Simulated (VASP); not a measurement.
# MgSe (l.bB) (F-43m) in VASP: single point with LDA

Aim: the single point of MgSe (l.bB) with LDA.

Program: VASP 6.6.1. These are calculated values, not measurements. Logs are shortened: lines on timing, memory, paths and dates and some standing lists are left out, and cuts for length are marked.

## (1) The cell of the first run

It takes space group F-43m (No. 216, cubic). Conventional cell: a = 5.950 Å, b = 5.950 Å, c = 5.950 Å, α = 90.00°, β = 90.00°, γ = 90.00°. Within 3.4 Å of Mg (site symmetry -43m) lie 4 Se at 2.58 Å. Within 3.4 Å of Se (site symmetry -43m) lie 4 Mg at 2.58 Å.

## (2) Single point, LDA

Contents of INCAR:

```
SYSTEM = MgSe
PREC = Accurate
ENCUT = 600
EDIFF = 1E-6
ISMEAR = 0
SIGMA = 0.1
LREAL = .False.
LASPH = .True.
NELM = 120
ALGO = Normal
ISIF = 2
LWAVE = .False.
LCHARG = .False.
NBANDS = 11
GGA_COMPAT = .False.
```

Contents of KPOINTS:

```
regular mesh
0
Gamma
  6 6 6
  0 0 0
```

Contents of POSCAR:

```
MgSe
1.0
    0.0000000000      2.9750000000      2.9750000000
    2.9750000000      0.0000000000      2.9750000000
    2.9750000000      2.9750000000      0.0000000000
Mg Se
1 1
Direct
    0.0000000000      0.0000000000      0.0000000000
    0.2500000000      0.2500000000      0.2500000000
```

Potentials or basis: VASP PAW LDA potentials, release 64 (Mg, Se).

Command:

```
cat potpaw_LDA.64/Mg/POTCAR potpaw_LDA.64/Se/POTCAR > POTCAR
mpirun -np 1 vasp_std > vasp.out
```

OUTCAR:

```text
SYSTEM = MgSe
   PREC = Accurate
   ENCUT = 600
   EDIFF = 1E-6
   ISMEAR = 0
   LREAL = .False.
   LASPH = .True.
   NELM = 120
   ISIF = 2

 ion  position               nearest neighbor table
   1  0.000  0.000  0.000-   2 2.58   2 2.58   2 2.58   2 2.58
   2  0.250  0.250  0.250-   1 2.58   1 2.58   1 2.58   1 2.58

  LATTYP: Found a face centered cubic cell.
 ALAT       =     5.9500000000

  Lattice vectors:

 A1 = (   0.0000000000,   2.9750000000,   2.9750000000)
 A2 = (   2.9750000000,   0.0000000000,   2.9750000000)
 A3 = (   2.9750000000,   2.9750000000,   0.0000000000)

Analysis of symmetry for initial positions (statically):
=====================================================================
 Subroutine PRICEL returns:
 Original cell was already a primitive cell.

 Routine SETGRP: Setting up the symmetry group for a
 face centered cubic supercell.

 Subroutine GETGRP returns: Found 24 space group operations
 (whereof 24 operations were pure point group operations)
 out of a pool of 48 trial point group operations.

The static configuration has the point symmetry T_d .

Analysis of symmetry for dynamics (positions and initial velocities):
=====================================================================
 Subroutine PRICEL returns:
 Original cell was already a primitive cell.

 Routine SETGRP: Setting up the symmetry group for a
 face centered cubic supercell.

 Subroutine GETGRP returns: Found 24 space group operations
 (whereof 24 operations were pure point group operations)
 out of a pool of 48 trial point group operations.

The dynamic configuration has the point symmetry T_d .

 Subroutine INISYM returns: Found 24 space group operations
 (whereof 24 operations are pure point group operations),
 and found     1 'primitive' translations

----------------------------------------------------------------------------------------

                                     Primitive cell

  volume of cell :      52.6612

  direct lattice vectors                    reciprocal lattice vectors
     0.000000000  2.975000000  2.975000000    -0.168067227  0.168067227  0.168067227
     2.975000000  0.000000000  2.975000000     0.168067227 -0.168067227  0.168067227
     2.975000000  2.975000000  0.000000000     0.168067227  0.168067227 -0.168067227

  length of vectors
     4.207285348  4.207285348  4.207285348     0.291100976  0.291100976  0.291100976

  position of ions in fractional coordinates (direct lattice)
     0.000000000  0.000000000  0.000000000
     0.250000000  0.250000000  0.250000000

  ion indices of the primitive-cell ions
   primitive index   ion index
                 1           1
[... 75 lines left out ...]
   NELECT =       8.0000    total number of electrons
   NUPDOWN=      -1.0000    fix difference up-down
   EMIN   =  10.00;   EMAX   =-10.00  energy-range for DOS
   EFERMI =   0.00;   METHOD = LEGACY
   ISMEAR =     0;   SIGMA  =   0.10  broadening in eV -4-tet -1-fermi 0-gaus
   EFERMI_NEDOS =   21; number of points for ismear=-14 and -15
   IALGO  =     38    algorithm
   IMIX   =      4    mixing-type and parameters
     AMIX     =   0.40;   BMIX     =  1.00
     AMIX_MAG =   1.60;   BMIX_MAG =  1.00
  volume/ion in A,a.u.               =      26.33       177.69
  Fermi-wavevector in a.u.,A,eV,Ry     =   0.873523  1.650720 10.381831  0.763043
  Thomas-Fermi vector in A             =   1.992926
   LORBIT       =      0    0 simple, 1 ext, 2 COOP (PROOUT), +10 PAW based schemes
   GGA     = CA    functional components
   LHFCALC =     F    Hartree Fock is set to
   AEXX    =    0.0000 exact exchange contribution
   IVDW    =     0    specifies the selected vdW correction
   LEPSILON=     F    determine dielectric tensor
   LRPA    =     F    only Hartree local field effects (RPA)
 non-spin polarized calculation
 Gauss-broadening in eV      SIGMA  =   0.10
  energy-cutoff  :      600.00
  volume of cell :       52.66
 maximum number of plane-waves:      1807
 NGX is ok and might be reduce to    36
   NGX = 17   NGY = 17   NGZ = 17

 number of electron       7.9999999 magnetization

 Free energy of the ion-electron system (eV)
  ---------------------------------------------------
  ext. energy  EPLUGINS =         0.00000000
  ---------------------------------------------------
  free energy    TOTEN  =        -8.45522757 eV

  energy without entropy =       -8.45522757  energy(sigma->0) =       -8.45522757

 E-fermi :   1.0622     XC(G=0):  -8.5105

 val. band max:        0.5616023062   @ k =   0.0000   0.0000   0.0000
 cond. band min:       2.9534407459   @ k =   0.0000   0.0000   0.0000
 fundamental gap:      2.3918384397
 Fermi energy:         1.0622229585

 k-point     1 :       0.0000    0.0000    0.0000
  band No.  band energies     occupation
      1     -11.0770      2.00000
      2       0.5616      2.00000
      3       0.5616      2.00000
      4       0.5616      2.00000
      5       2.9534      0.00000
      6       7.5407      0.00000
      7       7.5407      0.00000
      8       7.5407      0.00000
      9      10.7964      0.00000
     10      10.7964      0.00000
     11      11.9205      0.00000
[... 197 lines left out ...]
 k-point    16 :      -0.3333    0.5000    0.1667
  band No.  band energies     occupation
      1     -10.3335      2.00000
      2      -2.1350      2.00000
      3      -1.0969      2.00000
      4      -0.7952      2.00000
      5       4.9789      0.00000
      6       6.5304      0.00000
      7       8.8407      0.00000
      8       9.2514      0.00000
      9      11.7645      0.00000
     10      13.3165      0.00000
     11      13.9905      0.00000

------------------------ aborting loop because EDIFF is reached ----------------------------------------

  FORCE on cell =-STRESS in cart. coord.  units (eV):
  Direction    XX          YY          ZZ          XY          YZ          ZX
  --------------------------------------------------------------------------------------
  -------------------------------------------------------------------------------------
  Total       -0.6609399     -0.6609399     -0.6609399      0.0000000      0.0000000      0.0000000
  in kB      -20.1085927    -20.1085927    -20.1085927      0.0000000      0.0000000      0.0000000
  external PRESSURE =     -20.1085927 kB  Pullay stress =       0.0000000 kB

 VOLUME and BASIS-vectors are now :
 -----------------------------------------------------------------------------
  energy-cutoff  :      600.00
  volume of cell :       52.66
      direct lattice vectors                 reciprocal lattice vectors
     0.000000000  2.975000000  2.975000000    -0.168067227  0.168067227  0.168067227
     2.975000000  0.000000000  2.975000000     0.168067227 -0.168067227  0.168067227
     2.975000000  2.975000000  0.000000000     0.168067227  0.168067227 -0.168067227

 POSITION                                       TOTAL-FORCE (eV/Angst)
 -----------------------------------------------------------------------------------
      0.00000      0.00000      0.00000         0.000000      0.000000      0.000000
      1.48750      1.48750      1.48750        -0.000000     -0.000000     -0.000000
 -----------------------------------------------------------------------------------
    total drift:                                0.000000      0.000000      0.000000

  FREE ENERGIE OF THE ION-ELECTRON SYSTEM (eV)
  ---------------------------------------------------
  free  energy   TOTEN  =        -8.4552275691 eV

  energy  without entropy=       -8.4552275691  energy(sigma->0) =       -8.45522757
```

stdout:

```text
POSCAR found type information on POSCAR MgSe
 POSCAR found :  2 types and       2 ions
 scaLAPACK will be used
 LDA part: xc-table for (Slater(with rela. corr.)+CA(PZ))
 , standard interpolation
 POSCAR, INCAR and KPOINTS ok, starting setup
 FFT: planning ... GRIDC
 FFT: planning ... GRID_SOFT
 FFT: planning ... GRID
 WAVECAR not read
 entering main loop
```

Wall time 18 s (1 thread of Intel Xeon Platinum 8259CL at 2.50GHz (Skylake/Cascade Lake), shared host); peak memory 0.17 GiB.

Results:

- Free energy: -8.4552 eV
- Pressure: -2.0 GPa
- Band gap on the k mesh: 2.39 eV, direct

Expect the measured gap to be larger: semilocal functionals such as LDA lack the derivative discontinuity.
